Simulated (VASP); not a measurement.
CdO:

```xyz
2
Lattice="0.0000 2.3177 2.3177 2.3177 0.0000 2.3177 2.3177 2.3177 0.0000" Properties=species:S:1:pos:R:3 pbc="T T T"
Cd    0.0000    0.0000    0.0000
O     2.3177    2.3177    2.3177
```

Base run:

```yaml
Program: VASP 6.6.1
Functional: RPBE
Dispersion: D3(BJ)
Potentials_or_basis: VASP PAW PBE potentials, release 64 (Cd, O)
Cutoff: 600 eV
k_mesh: 10 × 10 × 10
Occupations: fermi-dirac, width 0.05 eV
Spin: no spin polarisation
```

Its results: band gap on the k mesh zero (bands 9 and 10 overlap by 0.27 eV); pressure -3.7 GPa.

The run is repeated on the same cell with these changes: functional from RPBE to PBE. What comes out?

Band gap on the k mesh zero (bands 9 and 10 overlap by 0.35 eV); pressure 10.7 GPa.

Caveats: semilocal functionals underestimate gaps, so a narrow gap can read as zero; the cell stands under tension (at least some runs); the PAW data sets were made with another functional, which shifts forces and pressure a little (at least some runs); the cell stands under pressure (at least some runs).

Wall-clock times with 2 atoms in the input: RPBE+D3(BJ) single point, 18 s on one MPI rank of AMD EPYC 9R14 (Zen 4); PBE+D3(BJ) single point, 35 s on one MPI rank of AMD EPYC 7R43 (Zen 3). The times give a sense of scale, and aren't a controlled comparison. The hosts were shared with other jobs.
